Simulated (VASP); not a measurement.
MnAs: single point with PBE+U

The system is MnAs.

```xyz
8
Lattice="5.7232 0.0000 0.0000 0.0000 3.6723 0.0000 0.0000 0.0000 6.3670" Properties=species:S:1:pos:R:3 pbc="T T T"
As    1.5710    0.9181    5.8475
As    1.2906    2.7542    2.6640
As    4.4326    0.9181    3.7030
As    4.1522    2.7542    0.5195
Mn    5.6963    0.9181    1.4192
Mn    2.8885    2.7542    4.6027
Mn    2.8347    0.9181    1.7643
Mn    0.0269    2.7542    4.9478
```

```
Program                : VASP 6.6.1
Task                   : single point
Functional             : PBE
Potentials or basis    : VASP PAW PBE potentials, release 64 (As, Mn_pv)
Cutoff                 : 520 eV
k mesh                 : 4 × 6 × 4
Occupations            : fermi-dirac, width 0.1 eV
Spin                   : collinear spin, ferromagnetic start
Starting moments       : [0.0, 0.0, 0.0, 0.0, 4.5, 4.5, 4.5, 4.5] μB
Hubbard terms          : Mn d U = 3.9 eV
Dipole correction      : no
Further INCAR settings : ALGO = Normal; EDIFF = 1e-06; NBANDS = 50
```

* Pressure: 14.2 GPa
* Largest force: 0.321 eV/Å
* Net moment: 15.84 μB per cell
* Site moments: As -0.20; Mn +4.11 μB
* Valence electrons inside the program's atomic spheres: As 2.86; Mn 11.53

Forces in eV/Å, atoms in the order of the input:
```
As   0.179  0.000 -0.029
As  -0.179  0.000 -0.029
As   0.179  0.000  0.029
As  -0.179  0.000  0.029
Mn  -0.072  0.000  0.313
Mn   0.072  0.000  0.313
Mn  -0.072  0.000 -0.313
Mn   0.072  0.000 -0.313
```

Stress tensor (GPa, compression positive):
```
15.23  0.00  0.00
 0.00 13.85  0.00
 0.00  0.00 13.51
```

Levels at points of the mesh, in eV from the Fermi level:
Spin up:
| k point | band 41 | band 42 | band 43 | band 44 | band 45 | band 46 | band 47 | band 48 |
| --- | --- | --- | --- | --- | --- | --- | --- | --- |
| (0.00, 0.00, 0.00) | -2.18 | -0.40 | 0.71 | 0.92 | 1.45 | 1.98 | 2.04 | 2.46 |
| (0.50, 0.00, 0.00) | -0.23 | -0.23 | 0.37 | 0.37 | 1.52 | 1.52 | 1.55 | 1.55 |
| (0.00, 0.50, 0.00) | -2.76 | -2.76 | -0.52 | -0.52 | -0.32 | -0.32 | 0.14 | 0.14 |
| (0.50, 0.50, 0.00) | -2.38 | -2.38 | -2.38 | -2.38 | 1.44 | 1.44 | 1.44 | 1.44 |
| (0.00, 0.00, 0.50) | -0.89 | -0.89 | -0.50 | -0.50 | 1.51 | 1.51 | 2.36 | 2.36 |
| (0.50, 0.00, 0.50) | -0.46 | -0.46 | -0.38 | -0.38 | 0.51 | 0.51 | 0.61 | 0.61 |
| (0.00, 0.50, 0.50) | -2.28 | -2.28 | -1.94 | -1.94 | -0.17 | -0.17 | 2.37 | 2.37 |
| (0.50, 0.50, 0.50) | -0.18 | -0.18 | -0.18 | -0.18 | 0.46 | 0.46 | 0.46 | 0.46 |
Spin down:
```tsv
k point	band 25	band 26	band 27	band 28	band 29	band 30	band 31	band 32
(0.00, 0.00, 0.00)	-2.20	-0.38	0.13	0.15	0.39	1.08	1.14	1.14
(0.50, 0.00, 0.00)	-1.52	-1.52	-1.47	-1.47	0.84	0.84	1.70	1.70
(0.00, 0.50, 0.00)	-2.57	-2.57	-2.30	-2.30	1.03	1.03	1.47	1.47
(0.50, 0.50, 0.00)	-1.90	-1.90	-1.90	-1.90	1.18	1.18	1.18	1.18
(0.00, 0.00, 0.50)	-1.21	-1.21	-1.12	-1.12	0.14	0.14	1.45	1.45
(0.50, 0.00, 0.50)	-1.79	-1.79	-1.65	-1.65	0.89	0.89	1.13	1.13
(0.00, 0.50, 0.50)	-2.28	-2.28	-2.14	-2.14	-0.33	-0.33	1.64	1.64
(0.50, 0.50, 0.50)	-2.10	-2.10	-2.10	-2.10	0.89	0.89	0.89	0.89
```

Eigenvalues of the final occupation matrices:
| site | spin | trace | eigenvalues |
| --- | --- | --- | --- |
| site 5 d | 1 | 4.52 | 0.88 0.88 0.92 0.92 0.92 |
| site 5 d | 2 | 0.47 | 0.04 0.04 0.07 0.17 0.17 |
| site 6 d | 1 | 4.52 | 0.88 0.88 0.92 0.92 0.92 |
| site 6 d | 2 | 0.47 | 0.04 0.04 0.07 0.17 0.17 |
| site 7 d | 1 | 4.52 | 0.88 0.88 0.92 0.92 0.92 |
| site 7 d | 2 | 0.47 | 0.04 0.04 0.07 0.17 0.17 |
| site 8 d | 1 | 4.52 | 0.88 0.88 0.92 0.92 0.92 |
| site 8 d | 2 | 0.47 | 0.04 0.04 0.07 0.17 0.17 |

Run time: 6.7 min on 1 thread of Oxide Virtual Turin-like Processor, on a shared host, peak memory 0.46 GiB.

Caveat: the cell stands under pressure; the run started ferromagnetic, and an antiferromagnetic order may lie lower in energy; the U is typed as a test and isn't derived for this compound. The state reached can hang on the start; a lower one may exist.
